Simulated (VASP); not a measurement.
# Fe (Fm-3m) in VASP: notebook

Fe is run at these levels: PBE; tasks: single point.

Everything below comes from runs of VASP 6.6.1. Logs are shortened: lines on timing, memory, paths and dates and some standing lists are left out, and cuts for length are marked.

## (1) The cell of the first run

It takes space group Fm-3m (No. 225, cubic). The conventional cell has a = 3.509 Å, b = 3.509 Å, c = 3.509 Å, α = 90.00°, β = 90.00°, γ = 90.00°. Within 3.3 Å of Fe (site symmetry m-3m) lie 12 Fe at 2.48 Å.

## (2) Single point, PBE

File INCAR:

```
  ALGO = Normal
  EDIFF = 1E-6
  ENCUT = 520
  GGA = PE
  ISIF = 2
  ISMEAR = -1
  LASPH = True
  LCHARG = False
  LREAL = False
  LWAVE = False
  NBANDS = 15
  NELM = 80
  PREC = Accurate
  SIGMA = 0.1
```

File KPOINTS:

```
k-points
0
Gamma
  12 12 6
```

File POSCAR:

```
Fe
1.0
    0.0000000000      1.7545000000      1.7545000000
    1.7545000000      0.0000000000      1.7545000000
    3.5090000000      3.5090000000      0.0000000000
Fe
2
Direct
    0.0000000000      0.0000000000      0.0000000000
    0.0000000000      0.0000000000      0.5000000000
```

Potentials or basis: VASP PAW PBE potentials, release 64 (Fe).

Started as:

```bash
> cat potpaw_PBE.64/Fe/POTCAR > POTCAR
> mpirun -np 1 vasp_std > vasp.out
```

OUTCAR:

```text
EDIFF = 1E-6
   ENCUT = 520
   GGA = PE
   ISIF = 2
   ISMEAR = -1
   LASPH = True
   LREAL = False
   NELM = 80
   PREC = Accurate

 ion  position               nearest neighbor table
   1  0.000  0.000  0.000-   2 2.48   2 2.48   2 2.48   2 2.48   2 2.48   2 2.48
   2  0.000  0.000  0.500-   1 2.48   1 2.48   1 2.48   1 2.48   1 2.48   1 2.48

  LATTYP: Found a trigonal (rhomboedric) cell.
 ALAT       =     4.2976297537
 COS(alpha) =     0.8333333333

  Lattice vectors:

 A1 = (   3.5090000000,   1.7545000000,  -1.7545000000)
 A2 = (   1.7545000000,   1.7545000000,  -3.5090000000)
 A3 = (   1.7545000000,   3.5090000000,  -1.7545000000)

Analysis of symmetry for initial positions (statically):
=====================================================================
 Subroutine PRICEL returns following result:

  LATTYP: Found a face centered cubic cell.
 ALAT       =     3.5090000000

  Lattice vectors:

 A1 = (   0.0000000000,   1.7545000000,   1.7545000000)
 A2 = (   1.7545000000,   0.0000000000,   1.7545000000)
 A3 = (   1.7545000000,   1.7545000000,   0.0000000000)

   2 primitive cells build up your supercell.

 Routine SETGRP: Setting up the symmetry group for a
 trigonal (rhombohedral) supercell.

 Subroutine GETGRP returns: Found 12 space group operations
 (whereof 12 operations were pure point group operations)
 out of a pool of 12 trial point group operations.

The static configuration has the point symmetry D_3d.

Analysis of symmetry for dynamics (positions and initial velocities):
=====================================================================
 Subroutine PRICEL returns following result:

  LATTYP: Found a face centered cubic cell.
 ALAT       =     3.5090000000

  Lattice vectors:

 A1 = (   0.0000000000,   1.7545000000,   1.7545000000)
 A2 = (   1.7545000000,   0.0000000000,   1.7545000000)
 A3 = (   1.7545000000,   1.7545000000,   0.0000000000)

   2 primitive cells build up your supercell.

 Routine SETGRP: Setting up the symmetry group for a
 trigonal (rhombohedral) supercell.

 Subroutine GETGRP returns: Found 12 space group operations
 (whereof 12 operations were pure point group operations)
 out of a pool of 12 trial point group operations.

The dynamic configuration has the point symmetry D_3d.

 Subroutine INISYM returns: Found 12 space group operations
 (whereof 12 operations are pure point group operations),
 and found     2 'primitive' translations

----------------------------------------------------------------------------------------

                                     Primitive cell

  volume of cell :      10.8017

  direct lattice vectors                    reciprocal lattice vectors
     0.000000000  1.754500000  1.754500000    -0.284981476  0.284981476  0.284981476
     1.754500000  0.000000000  1.754500000     0.284981476 -0.284981476  0.284981476
     1.754500000  1.754500000  0.000000000     0.284981476  0.284981476 -0.284981476

  length of vectors
     2.481237695  2.481237695  2.481237695     0.493602396  0.493602396  0.493602396

  position of ions in fractional coordinates (direct lattice)
     0.000000000  0.000000000  0.000000000

  ion indices of the primitive-cell ions
   primitive index   ion index
                 1           1

----------------------------------------------------------------------------------------

 KPOINTS: k-points

Automatic generation of k-mesh.
 Grid dimensions read from file:
 generate k-points for:   12   12    6

 Generating k-lattice:

  Cartesian coordinates                     Fractional coordinates (reciprocal lattice)
    -0.023748456  0.023748456  0.023748456     0.083333333  0.000000000  0.000000000
     0.023748456 -0.023748456  0.023748456     0.000000000  0.083333333  0.000000000
     0.023748456  0.023748456 -0.023748456     0.000000000  0.000000000  0.166666667

  Length of vectors
     0.041133533  0.041133533  0.041133533

  Shift w.r.t. Gamma in fractional coordinates (k-lattice)
     0.000000000  0.000000000  0.000000000

 -----------------------------------------------------------------------------
|                                                                             |
|           W    W    AA    RRRRR   N    N  II  N    N   GGGG   !!!           |
|           W    W   A  A   R    R  NN   N  II  NN   N  G    G  !!!           |
|           W    W  A    A  R    R  N N  N  II  N N  N  G       !!!           |
|           W WW W  AAAAAA  RRRRR   N  N N  II  N  N N  G  GGG   !            |
|           WW  WW  A    A  R   R   N   NN  II  N   NN  G    G                |
|           W    W  A    A  R    R  N    N  II  N    N   GGGG   !!!           |
|                                                                             |
|     Your reciprocal lattice and k-lattice belong to different lattice       |
|     classes:                                                                |
|                                                                             |
|        The reciprocal lattice is rhombohedral (trigonal),                   |
|        whereas your k-lattice is body-centered cubic.                       |
|                                                                             |
|     Results are often still useful ...                                      |
|                                                                             |
 -----------------------------------------------------------------------------

 Subroutine IBZKPT returns following result:
 ===========================================

 Found     98 irreducible k-points:

 Following reciprocal coordinates:
            Coordinates               Weight
  0.000000  0.000000  0.000000      1.000000
  0.083333  0.000000  0.000000      6.000000
  0.166667  0.000000  0.000000      6.000000
  0.250000  0.000000  0.000000      6.000000
  0.333333  0.000000  0.000000      6.000000
  0.416667  0.000000  0.000000      6.000000
[... 16 lines left out ...]
  0.500000  0.166667  0.000000     12.000000
 -0.416667  0.166667  0.000000     12.000000
 [... further k-points ...]
   k-points           NKPTS =     98   k-points in BZ     NKDIM =     98   number of bands    NBANDS=     15
   number of dos      NEDOS =    301   number of ions     NIONS =      2
   total plane-waves  NPLWV =  12960
   dimension x,y,z NGX =    18 NGY =   18 NGZ =   40
   dimension x,y,z NGXF=    36 NGYF=   36 NGZF=   80
   ions per type =               2
   NGX,Y,Z   is equivalent  to a cutoff of  12.06, 12.06, 13.40 a.u.
   NGXF,Y,Z  is equivalent  to a cutoff of  24.12, 24.12, 26.80 a.u.
 SYSTEM =  unknown system
   PREC   = accura    normal or accurate (medium, high low for compatibility)
   ISTART =      0    job   : 0-new  1-cont  2-samecut
   ICHARG =      2    charge: 1-file 2-atom 10-const
   ISPIN  =      1    spin polarized calculation?
   LNONCOLLINEAR =      F non collinear calculations
   LSORBIT =      F    spin-orbit coupling
   LASPH  =      T    aspherical Exc in radial PAW
   ENCUT  =  520.0 eV  38.22 Ry    6.18 a.u.   4.61  4.61  9.23*2*pi/ulx,y,z
   NELM   =     80;   NELMIN=  2; NELMDL= -5     # of ELM steps
   EDIFF  = 0.1E-05   stopping-criterion for ELM
   LREAL  =      F    real-space projection
   EDIFFG = 0.1E-04   stopping-criterion for IOM
   NSW    =      0    number of steps for IOM
   IBRION =     -1    ionic relax: 0-MD 1-quasi-New 2-CG
   NFREE  =      0    steps in history (QN), initial steepest desc. (CG)
   ISIF   =      2    stress and relaxation
   ISYM   =      2    0-nonsym 1-usesym 2-fastsym
   POTIM  = 0.5000    time-step for ionic-motion
   TEBEG  =    0.0;   TEEND  =   0.0 temperature during run
   PSTRESS=    0.0 pullay stress
   NELECT =      16.0000    total number of electrons
   NUPDOWN=      -1.0000    fix difference up-down
   EMIN   =  10.00;   EMAX   =-10.00  energy-range for DOS
   EFERMI =   0.00;   METHOD = LEGACY
   ISMEAR =    -1;   SIGMA  =   0.10  broadening in eV -4-tet -1-fermi 0-gaus
   EFERMI_NEDOS =   21; number of points for ismear=-14 and -15
   IALGO  =     38    algorithm
   IMIX   =      4    mixing-type and parameters
     AMIX     =   0.40;   BMIX     =  1.00
     AMIX_MAG =   1.60;   BMIX_MAG =  1.00
  volume/ion in A,a.u.               =      10.80        72.89
  Fermi-wavevector in a.u.,A,eV,Ry     =   1.481181  2.799026 29.849782  2.193897
  Thomas-Fermi vector in A             =   2.595123
   LORBIT       =      0    0 simple, 1 ext, 2 COOP (PROOUT), +10 PAW based schemes
   GGA     = PE    functional components
   LHFCALC =     F    Hartree Fock is set to
   AEXX    =    0.0000 exact exchange contribution
   IVDW    =     0    specifies the selected vdW correction
   LEPSILON=     F    determine dielectric tensor
   LRPA    =     F    only Hartree local field effects (RPA)
 non-spin polarized calculation
  energy-cutoff  :      520.00
  volume of cell :       21.60
 maximum number of plane-waves:       598
   NGX =  9   NGY =  9   NGZ = 19

 number of electron      15.9999992 magnetization

 Free energy of the ion-electron system (eV)
  ---------------------------------------------------
  ext. energy  EPLUGINS =         0.00000000
  ---------------------------------------------------
  free energy    TOTEN  =       -16.16669034 eV

  energy without entropy =      -16.05379987  energy(sigma->0) =      -16.11024511

 E-fermi :   6.2191     XC(G=0): -13.4544

 val. band max:        6.2016478930   @ k =   0.0833   0.0833   0.0000
 cond. band min:       6.2310679591   @ k =   0.3333   0.0000   0.1667
 fundamental gap:      0.0294200662
 Fermi energy:         6.2190527186

 k-point     1 :       0.0000    0.0000    0.0000
  band No.  band energies     occupation
      1      -2.3143      2.00000
      2       1.6711      2.00000
      3       4.6246      2.00000
      4       4.6246      2.00000
      5       4.7089      2.00000
      6       4.7089      2.00000
      7       4.7089      2.00000
      8       6.1402      1.37511
      9       6.1402      1.37511
     10       6.4157      0.24553
     11       7.1258      0.00023
     12       7.1258      0.00023
     13      14.0264      0.00000
     14      27.6810      0.00000
     15      29.0826      0.00000

 k-point     2 :       0.0833    0.0000    0.0000
  band No.  band energies     occupation
      1      -2.0321      2.00000
      2       1.8416      2.00000
      3       4.4413      2.00000
      4       4.6094      2.00000
      5       4.7673      2.00000
      6       4.7861      2.00000
      7       4.7861      2.00000
      8       5.5204      1.99815
      9       6.1051      1.51533
     10       6.1051      1.51533
     11       7.1350      0.00021
     12       8.1203      0.00000
     13      14.2176      0.00000
     14      26.9552      0.00000
     15      28.6101      0.00000

 k-point     3 :       0.1667    0.0000    0.0000
  band No.  band energies     occupation
      1      -1.2257      2.00000
      2       2.2583      2.00000
      3       3.8902      2.00000
      4       4.3775      2.00000
      5       4.7362      2.00000
      6       4.9393      1.99999
      7       4.9393      1.99999
      8       5.1731      1.99994
      9       6.0791      1.60436
     10       6.0791      1.60436
     11       7.1608      0.00016
     12       9.2347      0.00000
     13      14.8913      0.00000
     14      24.7404      0.00000
     15      25.7881      0.00000
[... 343 lines left out ...]
 k-point    23 :       0.5000    0.1667    0.0000
  band No.  band energies     occupation
      1       2.1261      2.00000
      2       2.2583      2.00000
      3       2.7597      2.00000
      4       3.8902      2.00000
      5       4.7362      2.00000
      6       5.1731      1.99994
      7       5.5102      1.99833
      8       6.4313      0.21384
      9       7.1608      0.00016
     10       7.2441      0.00007
     11       9.2347      0.00000
     12      10.0632      0.00000
     13      14.8913      0.00000
     14      18.1109      0.00000
     15      19.7711      0.00000

 k-point    24 :      -0.4167    0.1667    0.0000
  band No.  band energies     occupation
      1       2.1722      2.00000
      2       2.3276      2.00000
      3       2.7559      2.00000
      4       3.9780      2.00000
      5       4.8163      2.00000
      6       5.1099      1.99997
      7       5.4489      1.99910
      8       6.5781      0.05369
      9       6.9476      0.00137
     10       7.2733      0.00005
     11       9.7187      0.00000
     12      11.4183      0.00000
     13      14.3431      0.00000
     14      17.6298      0.00000
     15      18.6047      0.00000

 [... further k-points ...]
[... 5 lines left out ...]
  --------------------------------------------------------------------------------------
  -------------------------------------------------------------------------------------
  Total       -1.7673415     -1.7673415     -1.7673415     -0.0000396      0.0000396      0.0000396
  in kB     -131.0723101   -131.0723101   -131.0723101     -0.0029339      0.0029339      0.0029339
  external PRESSURE =    -131.0723101 kB  Pullay stress =       0.0000000 kB

 VOLUME and BASIS-vectors are now :
 -----------------------------------------------------------------------------
  energy-cutoff  :      520.00
  volume of cell :       21.60
      direct lattice vectors                 reciprocal lattice vectors
     0.000000000  1.754500000  1.754500000    -0.284981476  0.284981476  0.284981476
     1.754500000  0.000000000  1.754500000     0.284981476 -0.284981476  0.284981476
     3.509000000  3.509000000  0.000000000     0.142490738  0.142490738 -0.142490738

 POSITION                                       TOTAL-FORCE (eV/Angst)
 -----------------------------------------------------------------------------------
      0.00000      0.00000      0.00000        -0.000000      0.000000     -0.000000
      1.75450      1.75450      0.00000         0.000000      0.000000      0.000000
 -----------------------------------------------------------------------------------
    total drift:                               -0.000000     -0.000000      0.000000

  FREE ENERGIE OF THE ION-ELECTRON SYSTEM (eV)
  ---------------------------------------------------
  free  energy   TOTEN  =       -16.1666903399 eV

  energy  without entropy=      -16.0537998734  energy(sigma->0) =      -16.11024511
```

Run time: 18 s. Hardware: 1 thread of AMD EPYC 9R14 (Zen 4), shared host; peak memory 0.12 GiB.

Results:

```
Free energy            : -16.1667 eV
Pressure               : -13.1 GPa
Band gap on the k mesh : zero (band 8 reaches 7.13 eV, above the bottom of band 9 at 5.57 eV)
```

Caveat: the run has no spin polarisation. Spin polarisation is off, so any magnetic state and its effect on volume and gap are missing.

(Part 1 of 2 ends here.)
